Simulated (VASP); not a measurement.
# AgRh in VASP: single point with r2SCAN

Aim: the single point of AgRh with r2SCAN.

All numbers are computed with VASP 6.6.1; they aren't measurements. Logs are shortened: lines on timing, memory, paths and dates and some standing lists are left out, and cuts for length are marked.

### Step 1. The cell of the first run

The cell holds a slab with vacuum, 4 atoms: a = 2.778 Å, b = 2.778 Å, c = 19.213 Å, α = 90.00°, β = 90.00°, γ = 120.00°.

### Step 2. Single point, r2SCAN

Input file POSCAR:

```
AgRh
1.0
    2.7775880000      0.0000000000      0.0000000000
   -1.3887940000      2.4054617692      0.0000000000
    0.0000000000      0.0000000000     19.2129030000
Ag Rh
2 2
Direct
    0.0000000000      0.0000000000      0.4374300438
    0.0000000000      0.0000000000      0.6877098687
    0.6666670000      0.3333330000      0.3122901313
    0.6666670000      0.3333330000      0.5625699562
```

Input file INCAR.step1:

```
SYSTEM = AgRh
ALGO = Normal
DIPOL = 0.5 0.5 0.500
EDIFF = 1E-5
ENCUT = 440
GGA = PE
GGA_COMPAT = .FALSE.
IDIPOL = 3
ISMEAR = -1
LASPH = .TRUE.
LCHARG = .FALSE.
LDIPOL = .TRUE.
LREAL = .FALSE.
LWAVE = .TRUE.
NBANDS = 34
NELM = 120
NELMDL = -8
PREC = Accurate
SIGMA = 0.05
```

Input file INCAR.step2:

```
SYSTEM = AgRh
ALGO = Normal
DIPOL = 0.5 0.5 0.500
EDIFF = 1E-6
ENCUT = 440
GGA_COMPAT = .FALSE.
IDIPOL = 3
ISIF = 2
ISMEAR = -1
ISTART = 1
LASPH = .TRUE.
LCHARG = .TRUE.
LDIPOL = .TRUE.
LELF = .TRUE.
LMIXTAU = .TRUE.
LREAL = .FALSE.
LVACPOTAV = .TRUE.
LVHAR = .TRUE.
LWAVE = .FALSE.
METAGGA = R2SCAN
NBANDS = 34
NELM = 120
PREC = Accurate
SIGMA = 0.05
```

Input file KPOINTS:

```
k-points
0
G
  7 7 1
  0 0 0
```

Potentials or basis: VASP PAW PBE potentials, release 64 (Ag, Rh_pv).

Command:

```
$ cat potpaw_PBE.64/Ag/POTCAR potpaw_PBE.64/Rh_pv/POTCAR > POTCAR
$ cp INCAR.step1 INCAR
$ mpirun -np 1 vasp_std > vasp.out
$ cp INCAR.step2 INCAR
$ mpirun -np 1 vasp_std > vasp.out
```

OUTCAR:

```text
SYSTEM = AgRh
   EDIFF = 1E-6
   ENCUT = 440
   ISIF = 2
   ISMEAR = -1
   ISTART = 1
   LASPH = .TRUE.
   LREAL = .FALSE.
   METAGGA = R2SCAN
   NELM = 120
   PREC = Accurate

 ion  position               nearest neighbor table
   1  0.000  0.000  0.437-   4 2.89   3 2.89   4 2.89   4 2.89   3 2.89   3 2.89
   2  0.000  0.000  0.688-   4 2.89   4 2.89   4 2.89
   3  0.667  0.333  0.312-   1 2.89   1 2.89   1 2.89
   4  0.667  0.333  0.563-   1 2.89   2 2.89   1 2.89   1 2.89   2 2.89   2 2.89

  LATTYP: Found a hexagonal cell.
 ALAT       =     2.7775880000
 C/A-ratio  =     6.9171176575

  Lattice vectors:

 A1 = (   2.7775880000,   0.0000000000,   0.0000000000)
 A2 = (  -1.3887940000,   2.4054617692,   0.0000000000)
 A3 = (   0.0000000000,   0.0000000000,  19.2129030000)

Analysis of symmetry for initial positions (statically):
=====================================================================
 Subroutine PRICEL returns:
 Original cell was already a primitive cell.

 Routine SETGRP: Setting up the symmetry group for a
 hexagonal supercell.

 Subroutine GETGRP returns: Found  6 space group operations
 (whereof  6 operations were pure point group operations)
 out of a pool of 24 trial point group operations.

The static configuration has the point symmetry C_3v.

Analysis of symmetry for dynamics (positions and initial velocities):
=====================================================================
 Subroutine PRICEL returns:
 Original cell was already a primitive cell.

 Routine SETGRP: Setting up the symmetry group for a
 hexagonal supercell.

 Subroutine GETGRP returns: Found  6 space group operations
 (whereof  6 operations were pure point group operations)
 out of a pool of 24 trial point group operations.

The dynamic configuration has the point symmetry C_3v.

 Subroutine INISYM returns: Found  6 space group operations
 (whereof  6 operations are pure point group operations),
 and found     1 'primitive' translations

----------------------------------------------------------------------------------------

                                     Primitive cell

  volume of cell :     128.3687

  direct lattice vectors                    reciprocal lattice vectors
     2.777588000  0.000000000  0.000000000     0.360024597  0.207860298  0.000000000
    -1.388794000  2.405461769  0.000000000     0.000000000  0.415720596  0.000000000
[... 76 lines left out ...]
   IBRION =     -1    ionic relax: 0-MD 1-quasi-New 2-CG
   NFREE  =      0    steps in history (QN), initial steepest desc. (CG)
   ISIF   =      2    stress and relaxation
   ISYM   =      2    0-nonsym 1-usesym 2-fastsym
   POTIM  = 0.5000    time-step for ionic-motion
   TEBEG  =    0.0;   TEEND  =   0.0 temperature during run
   PSTRESS=    0.0 pullay stress
   NELECT =      52.0000    total number of electrons
   NUPDOWN=      -1.0000    fix difference up-down
   EMIN   =  10.00;   EMAX   =-10.00  energy-range for DOS
   EFERMI =   0.00;   METHOD = LEGACY
   ISMEAR =    -1;   SIGMA  =   0.05  broadening in eV -4-tet -1-fermi 0-gaus
   EFERMI_NEDOS =   21; number of points for ismear=-14 and -15
   IALGO  =     38    algorithm
   IMIX   =      4    mixing-type and parameters
     AMIX     =   0.40;   BMIX     =  1.00
     AMIX_MAG =   1.60;   BMIX_MAG =  1.00
  volume/ion in A,a.u.               =      32.09       216.57
  Fermi-wavevector in a.u.,A,eV,Ry     =   1.211312  2.289049 19.963528  1.467278
  Thomas-Fermi vector in A             =   2.346832
   LORBIT       =      0    0 simple, 1 ext, 2 COOP (PROOUT), +10 PAW based schemes
   METAGGA = R2SCAN    functional components
   LHFCALC =     F    Hartree Fock is set to
   AEXX    =    0.0000 exact exchange contribution
   IVDW    =     0    specifies the selected vdW correction
   LEPSILON=     F    determine dielectric tensor
   LRPA    =     F    only Hartree local field effects (RPA)
 non-spin polarized calculation
  energy-cutoff  :      440.00
  volume of cell :      128.37
 maximum number of plane-waves:      2704
 NGX is ok and might be reduce to    20
   NGX =  9   NGY =  9   NGZ = 65

 dipolmoment           0.000000      0.000000      0.001121 electrons x Angstroem

 number of electron      51.9999981 magnetization

 dipolmoment           0.000000      0.000000     -0.030092 electrons x Angstroem

 Free energy of the ion-electron system (eV)
  ---------------------------------------------------
  ext. energy  EPLUGINS =         0.00000000
  ---------------------------------------------------
  free energy    TOTEN  =       -88.66280489 eV

  energy without entropy =      -88.59075997  energy(sigma->0) =      -88.62678243

 E-fermi :   1.8563     XC(G=0):  -7.6309

 val. band max:        1.8184311468   @ k =   0.2857  -0.0000   0.0000
 cond. band min:       1.8618812815   @ k =   0.4286   0.1429   0.0000
 fundamental gap:      0.0434501347
 Fermi energy:         1.8562529362

 k-point     1 :       0.0000    0.0000    0.0000
  band No.  band energies     occupation
      1     -45.1093      2.00000
      2     -45.0534      2.00000
      3     -45.0534      2.00000
      4     -45.0311      2.00000
      5     -45.0311      2.00000
      6     -44.9927      2.00000
[... 285 lines left out ...]
     33      10.3335      0.00000
     34      10.4433      0.00000

------------------------ aborting loop because EDIFF is reached ----------------------------------------

  FORCE on cell =-STRESS in cart. coord.  units (eV):
  Direction    XX          YY          ZZ          XY          YZ          ZX
  --------------------------------------------------------------------------------------
  -------------------------------------------------------------------------------------
  Total       -3.9632518     -3.9632518     -2.4007178      0.0000000      0.0000000     -0.0000000
  in kB      -49.4655641    -49.4655641    -29.9634917      0.0000000      0.0000000     -0.0000000
  external PRESSURE =     -42.9648733 kB  Pullay stress =       0.0000000 kB

 VOLUME and BASIS-vectors are now :
 -----------------------------------------------------------------------------
  energy-cutoff  :      440.00
  volume of cell :      128.37
      direct lattice vectors                 reciprocal lattice vectors
     2.777588000  0.000000000  0.000000000     0.360024597  0.207860298  0.000000000
    -1.388794000  2.405461769  0.000000000     0.000000000  0.415720596  0.000000000
     0.000000000  0.000000000 19.212903000     0.000000000  0.000000000  0.052048355

 POSITION                                       TOTAL-FORCE (eV/Angst)
 -----------------------------------------------------------------------------------
      0.00000      0.00000      8.40430        -0.000000     -0.000000     -0.134533
      0.00000      0.00000     13.21290         0.000000     -0.000000     -0.339321
      1.38880      0.80182      6.00000        -0.000000      0.000000      0.381690
      1.38880      0.80182     10.80860         0.000000     -0.000000      0.092163
 -----------------------------------------------------------------------------------
    total drift:                               -0.003009      0.001738     -0.000468

  FREE ENERGIE OF THE ION-ELECTRON SYSTEM (eV)
  ---------------------------------------------------
  free  energy   TOTEN  =       -88.6628048922 eV

  energy  without entropy=      -88.5907599654  energy(sigma->0) =      -88.62678243

 vacuum level on the upper side and lower side of the slab         6.559         7.377
```

OSZICAR.step1:

```text
N       E                     dE             d eps       ncg     rms          rms(c)
DAV:   1     0.376437780169E+03    0.37644E+03   -0.28594E+04   664   0.129E+03
DAV:   2    -0.104897757513E+02   -0.38693E+03   -0.37609E+03   594   0.359E+02
DAV:   3    -0.191802323156E+02   -0.86905E+01   -0.85600E+01   604   0.590E+01
[... 14 lines left out ...]
DAV:  18    -0.178518813785E+02    0.51997E-02   -0.10297E-02   606   0.314E-01    0.598E-01
DAV:  19    -0.178499459687E+02    0.19354E-02   -0.54950E-03   622   0.221E-01    0.181E-01
DAV:  20    -0.178497854632E+02    0.16051E-03   -0.87403E-04   552   0.877E-02    0.313E-02
DAV:  21    -0.178498852133E+02   -0.99750E-04   -0.18733E-04   476   0.535E-02    0.104E-01
DAV:  22    -0.178498769740E+02    0.82393E-05   -0.45129E-05   438   0.304E-02
   1 F= -.17849877E+02 E0= -.17812805E+02  d E =-.741446E-01
```

Run time: 4.3 min. Hardware: 1 thread of Intel Xeon 8481C, shared host; peak memory 0.24 GiB.

Results:

```yaml
Free_energy: -88.6628 eV
Largest_force: 0.382 eV/Å
Band_gap_on_the_k_mesh: zero (bands 26 and 27 overlap by 1.45 eV)
```

Forces on the atoms (eV/Å):
```
Ag   0.000  0.000 -0.135
Ag   0.000  0.000 -0.339
Rh   0.000  0.000  0.382
Rh   0.000  0.000  0.092
```

Levels at points of the mesh, in eV from the Fermi level:
```tsv
k point	band 23	band 24	band 25	band 26	band 27	band 28	band 29	band 30
(0.00, 0.00, 0.00)	-1.71	-1.63	-1.63	-0.10	0.15	0.15	0.29	0.29
```

Caveat: the k points lie up to 0.37 Å⁻¹ apart, too coarse for converged energies and pressures of a metal; the PAW data sets were made with another functional, which shifts forces and pressure a little.

The gap in the log of VASP goes by the Fermi energy; the results here count the filled bands.